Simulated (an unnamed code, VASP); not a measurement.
## ZnSe2 in VASP and in the unnamed code

INCAR

```
PREC     = Accurate       # precision mode
ENCUT    = 600            # plane-wave cutoff, eV
EDIFF    = 1E-6           # SCF threshold, eV
ISMEAR   = 0              # smearing method
SIGMA    = 0.1            # smearing width, eV
LREAL    = F              # projectors in reciprocal space
LASPH    = T              # aspherical terms in the spheres
NELM     = 60             # most SCF steps
ALGO     = Normal         # electronic algorithm
ISIF     = 3              # what is computed and relaxed
LWAVE    = F              # write WAVECAR
LCHARG   = F              # write CHGCAR
GGA      = PE             # functional
IBRION   = 2              # ionic algorithm
NSW      = 90             # ionic steps
EDIFFG   = -0.04          # ionic threshold
```

The input KPOINTS:

```
regular mesh
0
Gamma
  4 4 4
```

POSCAR

```
ZnSe2
1.0
    5.0007729000      0.0000000000      0.0000000000
    0.0000000000      6.0707578600      0.0000000000
    0.0000000000      0.0000000000      3.7956315000
Zn Se
2 4
Direct
    0.0000000000      0.0000000000      0.0000000000
    0.5000000000      0.5000000000      0.5000000000
    0.2029999900      0.3750000000      0.0000000000
    0.2970000100      0.8750000000      0.5000000000
    0.7970000100      0.6250000000      0.0000000000
    0.7029999900      0.1250000000      0.5000000000
```

Input for the unnamed code:

```yaml
crystal:
  lattice:
    - [5.0007729, 0.0, 0.0]
    - [0.0, 6.07075786, 0.0]
    - [0.0, 0.0, 3.7956315]
  atoms:
    - { symbol: Zn, position: [0.0, 0.0, 0.0] }
    - { symbol: Zn, position: [0.5, 0.5, 0.5] }
    - { symbol: Se, position: [0.20299999, 0.375, 0.0] }
    - { symbol: Se, position: [0.29700001, 0.875, 0.5] }
    - { symbol: Se, position: [0.79700001, 0.625, 0.0] }
    - { symbol: Se, position: [0.70299999, 0.125, 0.5] }
basis:
  ecutwfc: 420
kpoints:
  mp_grid: { grid: [4, 4, 4] }
hamiltonian:
  xc: pbe
scf:
  occupations: { method: gaussian, width: 0.1 }
  lower_state_search: "off"
output:
  forces: true
  stress: true
  eigenvalues: true
relax:
  adjacent_minimum: "off"
  f_tol: 0.04
  max_steps: 70
  cell: { stress_tol: 0.4 }
```

Change from the starting cell: species swapped into the FeS2 type (Pnnm, No. 58).

Alike in both runs: task relaxation of cell and atoms; functional PBE; k mesh 4 × 4 × 4; occupations gaussian, width 0.1 eV; no spin polarisation.

|  | VASP | unnamed code |
| --- | --- | --- |
| version | VASP 6.6.1 | unnamed code |
| potentials or method | VASP PAW PBE potentials, release 64 (Zn, Se), cutoff 600 eV | scalar-relativistic, plane waves, PAW |
| valence electrons in the cell | 48 | 88 |

```tsv
	VASP	unnamed code	unnamed code less VASP
gap on the k mesh at the Fermi level, each at its own relaxed structure (eV)	0.22	0.23	+0.016
relaxed volume (Å³/atom)	22.24	22.18	-0.057
relaxed cell length with the largest relative difference (Å)	5.187	5.170	-0.0169
```

VASP's potentials hold 48 valence electrons a cell and the unnamed code's 88, so a difference there can come from the potentials and not from the codes.

Noted on VASP's run: the volume moved by over 15 %.

How long it took:

- unnamed code: 59 s of wall time on 1 thread of an Intel Xeon at 2.7 GHz, started by `dft run input.yaml --threads 1 --pin off --max-ram 2560MiB --backend cpu --events-out ev --progress --plain --runs-dir out`.

Each time is that of a single run on a shared host, so it is rough. The unnamed code's time covers its whole relaxation, of 5 steps. The unnamed code was a development build. These times show the scale of the cost.
